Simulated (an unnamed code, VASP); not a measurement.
# Two plane-wave programs on Nb

INCAR

```
SYSTEM = Nb
ALGO     = Normal         ! electronic algorithm
EDIFF    = 1E-6           ! SCF threshold, eV
ENCUT    = 500            ! plane-wave cutoff, eV
GGA      = PE             ! functional
GGA_COMPAT= .FALSE.      
ISIF     = 2              ! what is computed and relaxed
ISMEAR   = -1             ! smearing method
LASPH    = .TRUE.         ! aspherical terms in the spheres
LCHARG   = .FALSE.        ! write CHGCAR
LREAL    = .FALSE.        ! projectors in reciprocal space
LWAVE    = .FALSE.        ! write WAVECAR
NBANDS   = 12             ! bands
NELM     = 120            ! most SCF steps
PREC     = Accurate       ! precision mode
SIGMA    = 0.05           ! smearing width, eV
```

KPOINTS

```
k-points
0
G
  9 9 9
  0 0 0
```

Contents of POSCAR:

```
Nb
1.0
   -1.6639500000      1.6639500000      1.6639500000
    1.6639500000     -1.6639500000      1.6639500000
    1.6639500000      1.6639500000     -1.6639500000
Nb
1
Direct
    0.0000000000      0.0000000000      0.0000000000
```

File input.yaml:

```yaml
crystal:
  lattice:
    - [-1.66395, 1.66395, 1.66395]
    - [1.66395, -1.66395, 1.66395]
    - [1.66395, 1.66395, -1.66395]
  atoms:
    - { symbol: Nb, position: [0.0, 0.0, 0.0] }
hamiltonian:
  xc: pbe
  pseudopotentials: { kind: paw }
kpoints:
  mp_grid: { grid: [9, 9, 9] }
scf:
  occupations: { method: fermi_dirac, width: 0.05 }
output:
  forces: true
  stress: true
  eigenvalues: true
```

Alike in both runs: task single point; functional PBE; k mesh 9 × 9 × 9; occupations fermi-dirac, width 0.05 eV; no spin polarisation.

|  | VASP | unnamed code |
| --- | --- | --- |
| version | VASP 6.6.1 | unnamed code |
| potentials or method | VASP PAW PBE potentials, release 64 (Nb_sv) | unnamed-code PAW |
| plane-wave cutoff (eV) | 500 | 420 |
| valence electrons in the cell | 13 | 13 |

The unnamed code gave:

| Quantity | Value |
| --- | --- |
| gap on the k mesh at the Fermi level (eV) | none |
| pressure (GPa) | -2.9 |

Which values does VASP return?

gap on the k mesh at the Fermi level (eV): none; pressure (GPa): -3.3.

A gap of «none» marks a metal or a gap that the smearing closes. With one functional, cell and mesh, what is left measures potentials, basis and numerics.

Time and hardware:

- unnamed code: 0.37 s of wall time on 2 threads of an Arm Neoverse V1, started by `dft run input.yaml --threads 2 --pin off --max-ram 5632MiB --backend cpu --events-out ev --progress --plain --runs-dir out`.

Each time is that of a single run on a shared host, so it is rough. A run may also have computed things that aren't shown. The unnamed code was a development build. These times show the scale of the cost.
